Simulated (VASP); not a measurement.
Input of a VASP 6.6.1 run:

Contents of POSCAR:

```
SnH2
1.0
    0.0000000000      2.6545080103      2.6545080103
    2.6545080103      0.0000000000      2.6545080103
    2.6545080103      2.6545080103      0.0000000000
Sn H
1 2
Direct
    0.0000000000      0.0000000000      0.0000000000
    0.2500000000      0.2500000000      0.2500000000
    0.7500000000      0.7500000000      0.7500000000
```

File INCAR.step1:

```
SYSTEM = SnH2
PREC = Accurate
ENCUT = 400
EDIFF = 1E-5
ISMEAR = -1
SIGMA = 0.02
LREAL = .FALSE.
LASPH = .TRUE.
NELM = 120
ALGO = Normal
ISIF = 2
LWAVE = .TRUE.
NBANDS = 15
GGA = PE
GGA_COMPAT = .FALSE.
```

INCAR.step2

```
SYSTEM = SnH2
PREC = Accurate
ENCUT = 400
EDIFF = 1E-6
ISMEAR = -1
SIGMA = 0.02
LREAL = .FALSE.
LASPH = .TRUE.
NELM = 120
ALGO = Normal
ISIF = 2
LWAVE = .FALSE.
LCHARG = .TRUE.
GGA = PE
LHFCALC = .TRUE.
AEXX = 0.4
HFSCREEN = 0.5
PRECFOCK = Normal
LELF = .TRUE.
LVHAR = .TRUE.
NBANDS = 15
ISTART = 1
GGA_COMPAT = .FALSE.
```

Contents of KPOINTS:

```
regular mesh
0
G
  4 4 4
  0 0 0
```

Potentials or basis: VASP PAW PBE potentials, release 64 (Sn_d, H).

Run with:

```bash
$ cat potpaw_PBE.64/Sn_d/POTCAR potpaw_PBE.64/H/POTCAR > POTCAR
$ cp INCAR.step1 INCAR
$ mpirun -np 1 vasp_std > vasp.out
$ cp INCAR.step2 INCAR
$ mpirun -np 1 vasp_std > vasp.out
```

(1) What does it give for the pressure?

(2) What does it give for the band gap on the k mesh?

## Answers

(1) -2.0 GPa.

(2) zero (bands 8 and 9 overlap by 6.00 eV).

Caveat: the k points lie up to 0.51 Å⁻¹ apart, too coarse for converged energies and pressures of a metal; the structure was generated, so it needn't be the stable form of SnH2; the PAW data sets were made with another functional, which shifts forces and pressure a little; spin-orbit coupling is left out, which moves the levels of the heavy elements.

The VASP run behind this (3 atoms in its input) took 5.4 min of wall time on one MPI rank of Intel Xeon 8481C. The host was shared, so the time is rough.
